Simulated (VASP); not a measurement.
# Cl (Fd-3m) in VASP: notebook

Runs on Cl. Level: PBE. Tasks: relaxation of cell and atoms, single point.

Program: VASP 6.6.1. These are calculated values, not measurements. Logs are shortened: lines on timing, memory, paths and dates and some standing lists are left out, and cuts for length are marked.

## Step 1: The cell of the first run

Symmetry: Fd-3m, No. 227, cubic system. Conventional cell: a = 4.465 Å, b = 4.465 Å, c = 4.465 Å, α = 90.00°, β = 90.00°, γ = 90.00°. Within 2.6 Å of Cl (site symmetry -43m) lie 4 Cl at 1.93 Å.

## Step 2: Relaxation of cell and atoms, PBE

Input file INCAR:

```
SYSTEM = Cl
PREC = Accurate
ENCUT = 600
EDIFF = 1E-7
ISMEAR = -1
SIGMA = 0.08
LREAL = .False.
LASPH = .True.
NELM = 100
ALGO = Normal
ISIF = 3
LWAVE = .False.
LCHARG = .False.
GGA = PE
IBRION = 2
NSW = 100
EDIFFG = -0.005
```

Input file KPOINTS:

```
regular mesh
0
Gamma
  14 14 14
  0 0 0
```

Input file POSCAR:

```
Cl
1.0
    0.0000000000      2.2322827293      2.2322827293
    2.2322827293      0.0000000000      2.2322827293
    2.2322827293      2.2322827293      0.0000000000
Cl
2
Direct
    0.0000000000      0.0000000000      0.0000000000
    0.2500000000      0.2500000000      0.2500000000
```

Potentials or basis: VASP PAW PBE potentials, release 64 (Cl).

The run is started by

```bash
$ cat potpaw_PBE.64/Cl/POTCAR > POTCAR
$ mpirun -np 1 vasp_std > vasp.out
```

OUTCAR:

```text
SYSTEM = Cl
   PREC = Accurate
   ENCUT = 600
   EDIFF = 1E-7
   ISMEAR = -1
   LREAL = .False.
   LASPH = .True.
   NELM = 100
   ISIF = 3
   GGA = PE
   IBRION = 2
   NSW = 100
   EDIFFG = -0.005

 ion  position               nearest neighbor table
   1  0.000  0.000  0.000-   2 1.93   2 1.93   2 1.93   2 1.93
   2  0.250  0.250  0.250-   1 1.93   1 1.93   1 1.93   1 1.93

  LATTYP: Found a face centered cubic cell.
 ALAT       =     4.4645654586

  Lattice vectors:

 A1 = (   0.0000000000,   2.2322827293,   2.2322827293)
 A2 = (   2.2322827293,   0.0000000000,   2.2322827293)
 A3 = (   2.2322827293,   2.2322827293,   0.0000000000)

Analysis of symmetry for initial positions (statically):
=====================================================================
 Subroutine PRICEL returns:
 Original cell was already a primitive cell.

 Routine SETGRP: Setting up the symmetry group for a
 face centered cubic supercell.

 Subroutine GETGRP returns: Found 48 space group operations
 (whereof 24 operations were pure point group operations)
 out of a pool of 48 trial point group operations.

The static configuration has the point symmetry T_d .
 The point group associated with its full space group is O_h .

Analysis of symmetry for dynamics (positions and initial velocities):
=====================================================================
 Subroutine PRICEL returns:
 Original cell was already a primitive cell.

 Routine SETGRP: Setting up the symmetry group for a
 face centered cubic supercell.

 Subroutine GETGRP returns: Found 48 space group operations
 (whereof 24 operations were pure point group operations)
 out of a pool of 48 trial point group operations.

The dynamic configuration has the point symmetry T_d .
 The point group associated with its full space group is O_h .

 Subroutine INISYM returns: Found 48 space group operations
 (whereof 24 operations are pure point group operations),
 and found     1 'primitive' translations

----------------------------------------------------------------------------------------

                                     Primitive cell

  volume of cell :      22.2473

  direct lattice vectors                    reciprocal lattice vectors
     0.000000000  2.232282729  2.232282729    -0.223985964  0.223985964  0.223985964
     2.232282729  0.000000000  2.232282729     0.223985964 -0.223985964  0.223985964
     2.232282729  2.232282729  0.000000000     0.223985964  0.223985964 -0.223985964

  length of vectors
     3.156924511  3.156924511  3.156924511     0.387955071  0.387955071  0.387955071

  position of ions in fractional coordinates (direct lattice)
     0.000000000  0.000000000  0.000000000
     0.250000000  0.250000000  0.250000000

  ion indices of the primitive-cell ions
   primitive index   ion index
                 1           1
                 2           2

----------------------------------------------------------------------------------------

 KPOINTS: regular mesh

Automatic generation of k-mesh.
 Grid dimensions read from file:
 generate k-points for:   14   14   14

 Generating k-lattice:

  Cartesian coordinates                     Fractional coordinates (reciprocal lattice)
    -0.015998997  0.015998997  0.015998997     0.071428571  0.000000000  0.000000000
     0.015998997 -0.015998997  0.015998997     0.000000000  0.071428571  0.000000000
     0.015998997  0.015998997 -0.015998997     0.000000000  0.000000000  0.071428571

  Length of vectors
     0.027711076  0.027711076  0.027711076

  Shift w.r.t. Gamma in fractional coordinates (k-lattice)
     0.000000000  0.000000000  0.000000000

 Subroutine IBZKPT returns following result:
 ===========================================

 Found    104 irreducible k-points:

 Following reciprocal coordinates:
            Coordinates               Weight
  0.000000  0.000000  0.000000      1.000000
  0.071429  0.000000  0.000000      8.000000
  0.142857  0.000000  0.000000      8.000000
  0.214286  0.000000  0.000000      8.000000
  0.285714  0.000000  0.000000      8.000000
  0.357143  0.000000  0.000000      8.000000
[... 16 lines left out ...]
  0.214286  0.142857  0.000000     24.000000
  0.285714  0.142857  0.000000     24.000000
 [... further k-points ...]
   k-points           NKPTS =    104   k-points in BZ     NKDIM =    104   number of bands    NBANDS=     11
   number of dos      NEDOS =    301   number of ions     NIONS =      2
   total plane-waves  NPLWV =  21952
   dimension x,y,z NGX =    28 NGY =   28 NGZ =   28
   dimension x,y,z NGXF=    56 NGYF=   56 NGZF=   56
   ions per type =               2
   NGX,Y,Z   is equivalent  to a cutoff of  14.75, 14.75, 14.75 a.u.
   NGXF,Y,Z  is equivalent  to a cutoff of  29.49, 29.49, 29.49 a.u.
 SYSTEM =  Cl
   PREC   = accura    normal or accurate (medium, high low for compatibility)
   ISTART =      0    job   : 0-new  1-cont  2-samecut
   ICHARG =      2    charge: 1-file 2-atom 10-const
   ISPIN  =      1    spin polarized calculation?
   LNONCOLLINEAR =      F non collinear calculations
   LSORBIT =      F    spin-orbit coupling
   LASPH  =      T    aspherical Exc in radial PAW
   ENCUT  =  600.0 eV  44.10 Ry    6.64 a.u.   6.31  6.31  6.31*2*pi/ulx,y,z
   NELM   =    100;   NELMIN=  2; NELMDL= -5     # of ELM steps
   EDIFF  = 0.1E-06   stopping-criterion for ELM
   LREAL  =      F    real-space projection
   EDIFFG = -.5E-02   stopping-criterion for IOM
   NSW    =    100    number of steps for IOM
   IBRION =      2    ionic relax: 0-MD 1-quasi-New 2-CG
   NFREE  =      1    steps in history (QN), initial steepest desc. (CG)
   ISIF   =      3    stress and relaxation
   ISYM   =      2    0-nonsym 1-usesym 2-fastsym
   POTIM  = 0.5000    time-step for ionic-motion
   TEBEG  =    0.0;   TEEND  =   0.0 temperature during run
   PSTRESS=    0.0 pullay stress
   NELECT =      14.0000    total number of electrons
   NUPDOWN=      -1.0000    fix difference up-down
   EMIN   =  10.00;   EMAX   =-10.00  energy-range for DOS
   EFERMI =   0.00;   METHOD = LEGACY
   ISMEAR =    -1;   SIGMA  =   0.08  broadening in eV -4-tet -1-fermi 0-gaus
   EFERMI_NEDOS =   21; number of points for ismear=-14 and -15
   IALGO  =     38    algorithm
   IMIX   =      4    mixing-type and parameters
     AMIX     =   0.40;   BMIX     =  1.00
     AMIX_MAG =   1.60;   BMIX_MAG =  1.00
  volume/ion in A,a.u.               =      11.12        75.07
  Fermi-wavevector in a.u.,A,eV,Ry     =   1.402894  2.651086 26.777799  1.968113
  Thomas-Fermi vector in A             =   2.525611
   LORBIT       =      0    0 simple, 1 ext, 2 COOP (PROOUT), +10 PAW based schemes
   GGA     = PE    functional components
   LHFCALC =     F    Hartree Fock is set to
   AEXX    =    0.0000 exact exchange contribution
   IVDW    =     0    specifies the selected vdW correction
   LEPSILON=     F    determine dielectric tensor
   LRPA    =     F    only Hartree local field effects (RPA)
 conjugate gradient relaxation of ions
 non-spin polarized calculation
  energy-cutoff  :      600.00
  volume of cell :       22.25
 maximum number of plane-waves:       757
 NGX is ok and might be reduce to    28
   NGX = 13   NGY = 13   NGZ = 13

--------------------------------------- Ionic step        1  -------------------------------------------

 number of electron      13.9999999 magnetization

 Free energy of the ion-electron system (eV)
  ---------------------------------------------------
  ext. energy  EPLUGINS =         0.00000000
  ---------------------------------------------------
  free energy    TOTEN  =         8.25147853 eV

  energy without entropy =        8.27111063  energy(sigma->0) =        8.26129458

 E-fermi :  13.5874     XC(G=0): -12.5317

 val. band max:       13.5861523664   @ k =   0.2857   0.2857   0.0000
 cond. band min:      13.6209008437   @ k =  -0.2857   0.4286   0.2143
 fundamental gap:      0.0347484773
 Fermi energy:        13.5874004584

 k-point     1 :       0.0000    0.0000    0.0000
  band No.  band energies     occupation
      1     -12.7416      2.00000
      2       4.1147      2.00000
      3       4.1147      2.00000
      4       4.1147      2.00000
      5       4.5965      2.00000
      6       9.2088      2.00000
      7       9.2088      2.00000
      8       9.2088      2.00000
      9      19.6393      0.00000
     10      19.7680      0.00000
     11      19.7680      0.00000
[... 423 lines left out ...]
  FREE ENERGIE OF THE ION-ELECTRON SYSTEM (eV)
  ---------------------------------------------------
  free  energy   TOTEN  =        -1.9315678837 eV

  energy  without entropy=       -1.8446550716  energy(sigma->0) =       -1.88811148

[... ionic steps 4 to 19 ...]

--------------------------------------- Ionic step       20  -------------------------------------------

 number of electron      13.9999986 magnetization

------------------------ aborting loop because EDIFF is reached ----------------------------------------

  FORCE on cell =-STRESS in cart. coord.  units (eV):
  Direction    XX          YY          ZZ          XY          YZ          ZX
  --------------------------------------------------------------------------------------
  -------------------------------------------------------------------------------------
  Total        0.0123840      0.0123840      0.0123840     -0.0000000     -0.0000000      0.0000000
  in kB        0.3016292      0.3016292      0.3016292     -0.0000000     -0.0000000      0.0000000
  external PRESSURE =       0.3016292 kB  Pullay stress =       0.0000000 kB
[... 57 lines left out ...]
  energy  without entropy=       -1.8892981387  energy(sigma->0) =       -1.94046330

--------------------------------------- Ionic step       22  -------------------------------------------

 number of electron      13.9999986 magnetization

 Free energy of the ion-electron system (eV)
  ---------------------------------------------------
  ext. energy  EPLUGINS =         0.00000000
  ---------------------------------------------------
  free energy    TOTEN  =        -1.99163116 eV

  energy without entropy =       -1.88925717  energy(sigma->0) =       -1.94044417

 E-fermi :  -1.0981     XC(G=0):  -7.1591

 val. band max:       -1.1053795242   @ k =   0.4286   0.2857   0.0714
 cond. band min:      -1.0960408692   @ k =   0.4286   0.2143   0.0714
 fundamental gap:      0.0093386549
 Fermi energy:        -1.0981131318

 k-point     1 :       0.0000    0.0000    0.0000
  band No.  band energies     occupation
      1     -16.3041      2.00000
      2     -13.7831      2.00000
      3      -3.8750      2.00000
      4      -3.8750      2.00000
      5      -3.8750      2.00000
      6      -1.9733      1.99996
      7      -1.9733      1.99996
      8      -1.9733      1.99996
      9       5.3195      0.00000
     10       9.4778      0.00000
     11       9.4778      0.00000
[... 351 lines left out ...]
  FREE ENERGIE OF THE ION-ELECTRON SYSTEM (eV)
  ---------------------------------------------------
  free  energy   TOTEN  =        -1.9916311628 eV

  energy  without entropy=       -1.8892571689  energy(sigma->0) =       -1.94044417

 reached required accuracy - stopping structural energy minimisation
```

Run time: 3.5 min. Hardware: 1 thread of Intel Xeon Platinum 8259CL at 2.50GHz (Skylake/Cascade Lake), shared host; peak memory 0.17 GiB.

Results:

```yaml
Free_energy: -1.9916 eV
Relaxed_volume: 32.90 Å³/atom
Relaxed_cell: a = 4.532 Å, b = 4.532 Å, c = 4.532 Å, α = 60.00°, β = 60.00°, γ = 60.00°
Space_group_after_relaxing_to_0.1_Å: Fd-3m (No. 227)
Energy_gained_by_relaxing: 5121.6 meV/atom
Ionic_steps: 22
Pressure_after_relaxing: 0.0 GPa
Band_gap_on_the_k_mesh: zero (bands 7 and 8 overlap by 1.23 eV)
```

Step by step:
```tsv
step	energy change (eV)	largest force (eV/Å)	pressure (GPa)	volume (Å³)
1	0.0000	0.0000	163.48	22.25
2	-10.0130	0.0000	-3.90	82.45
3	-10.1830	0.0000	3.10	59.12
4	-10.2417	0.0000	-0.39	67.00
5	-10.2431	0.0000	0.03	65.77
6	-10.2431	0.0000	0.03	65.77
7	-10.2431	0.0000	0.03	65.77
8	-10.2431	0.0000	0.03	65.77
9	-10.2431	0.0000	0.03	65.77
10	-10.2431	0.0000	0.03	65.77
11	-10.2431	0.0000	0.03	65.77
12	-10.2431	0.0000	0.03	65.77
13	-10.2431	0.0000	0.03	65.77
14	-10.2431	0.0000	0.03	65.77
15	-10.2431	0.0000	0.03	65.77
16	-10.2431	0.0000	0.03	65.77
17	-10.2431	0.0000	0.03	65.77
18	-10.2431	0.0000	0.04	65.77
19	-10.2431	0.0000	0.04	65.78
20	-10.2431	0.0000	0.03	65.78
21	-10.2431	0.0000	0.03	65.79
22	-10.2431	0.0000	0.02	65.81
```

Final structure:
```
CELL_PARAMETERS angstrom
0.00000 3.20443 3.20443
3.20443 0.00000 3.20443
3.20443 3.20443 0.00000
ATOMIC_POSITIONS crystal
Cl 0.00000 0.00000 0.00000
Cl 0.25000 0.25000 0.25000
```

Caveat: the volume moved by over 15 % at a fixed basis, so the end points are rough.

## Step 3: Single point, PBE (33.03 Å³/atom)

This run uses another cell than the first one, of 33.03 Å³/atom.

Input file INCAR:

```
SYSTEM = Cl
PREC     = Accurate       ! precision mode
ENCUT    = 520            ! plane-wave cutoff, eV
EDIFF    = 1E-6           ! SCF threshold, eV
ISMEAR   = -1             ! smearing method
SIGMA    = 0.08           ! smearing width, eV
LREAL    = .FALSE.        ! projectors in reciprocal space
LASPH    = .TRUE.         ! aspherical terms in the spheres
NELM     = 60             ! most SCF steps
ALGO     = Normal         ! electronic algorithm
ISIF     = 2              ! what is computed and relaxed
LWAVE    = .FALSE.        ! write WAVECAR
LCHARG   = .FALSE.        ! write CHGCAR
GGA      = PE             ! functional
NBANDS   = 14             ! bands
```

Input file KPOINTS:

```
Automatic mesh
0
G
  14 14 14
  0 0 0
```

Input file POSCAR:

```
Cl
1.0
    0.0000000000      3.2086565229      3.2086565229
    3.2086565229      0.0000000000      3.2086565229
    3.2086565229      3.2086565229      0.0000000000
Cl
2
Direct
    0.0000000000      0.0000000000      0.0000000000
    0.2500000000      0.2500000000      0.2500000000
```

Potentials or basis: VASP PAW PBE potentials, release 64 (Cl).

The run is started by

```bash
$ cat potpaw_PBE.64/Cl/POTCAR > POTCAR
$ mpirun -np 1 vasp_std > vasp.out
```

It took 57 s on 1 thread of Intel Xeon Platinum 8259CL at 2.50GHz (Skylake/Cascade Lake), shared host; peak memory 0.23 GiB.

Results (log left out):

| Quantity | Value |
| --- | --- |
| Free energy | -2.0290 eV |
| Pressure | 0.4 GPa |
| Band gap on the k mesh | zero (bands 7 and 8 overlap by 1.22 eV) |

Levels at points of the mesh, in eV from the Fermi level:
```csv
k point,band 5,band 6,band 7,band 8,band 9,band 10
"(0.00, 0.00, 0.00)",-2.76,-0.87,-0.87,-0.87,6.43,10.56
"(0.50, 0.00, 0.00)",-3.17,-0.31,-0.31,-0.14,8.75,9.41
"(0.50, 0.50, 0.00)",-1.83,-1.83,0.35,0.35,8.26,8.26
```

## Step 4: Single point, PBE

This run uses another cell than the first one, of 33.03 Å³/atom.

Input file INCAR:

```
  PREC = Accurate
  ENCUT = 520
  EDIFF = 1E-6
  ISMEAR = 1
  SIGMA = 0.001
  LREAL = False
  LASPH = True
  NELM = 80
  ALGO = Normal
  ISIF = 2
  LWAVE = False
  LCHARG = True
  GGA = PE
  LELF = True
  LVHAR = True
  NBANDS = 14
```

Input file KPOINTS:

```
Automatic mesh
0
Gamma
  14 14 14
```

POSCAR is that of step 3.

The run is started by

```bash
$ cat potpaw_PBE.64/Cl/POTCAR > POTCAR
$ mpirun -np 1 vasp_std > vasp.out
```

Run time: 63 s. Hardware: 1 thread of Intel Xeon Platinum 8259CL at 2.50GHz (Skylake/Cascade Lake), shared host; peak memory 0.23 GiB.

It converged, with:

```yaml
Free_energy: -1.9761 eV
Pressure: 0.2 GPa
Band_gap_on_the_k_mesh: zero (bands 7 and 8 overlap by 1.22 eV)
```

Levels at points of the mesh, in eV from the Fermi level:
| k point | band 5 | band 6 | band 7 | band 8 | band 9 | band 10 |
| --- | --- | --- | --- | --- | --- | --- |
| (0.00, 0.00, 0.00) | -2.77 | -0.88 | -0.88 | -0.88 | 6.42 | 10.55 |
| (0.50, 0.00, 0.00) | -3.18 | -0.32 | -0.32 | -0.15 | 8.75 | 9.40 |
| (0.50, 0.50, 0.00) | -1.84 | -1.84 | 0.34 | 0.34 | 8.25 | 8.25 |

## Step 5: Summary

```tsv
task	cell	cutoff (eV)	smearing	gap on the mesh (eV)	pressure (GPa)
relaxation of cell and atoms	relaxed from a = 3.157 Å, angles 60.0°, 2 atoms	600	fermi-dirac 0.08 eV	none	0.0
single point	a = 4.538 Å, angles 60.0°, 2 atoms	520	fermi-dirac 0.08 eV	none	0.4
single point	a = 4.538 Å, angles 60.0°, 2 atoms	520	methfessel-paxton 0.001 eV	none	0.2
```

Alike in all rows: level PBE; potentials or basis VASP PAW PBE potentials, release 64 (Cl); no spin polarisation; k mesh 14 × 14 × 14.

Caveats: the volume moved by over 15 % at a fixed basis, so the end points are rough (at least some runs).

Absolute energies hang on the potentials; compare differences alone.
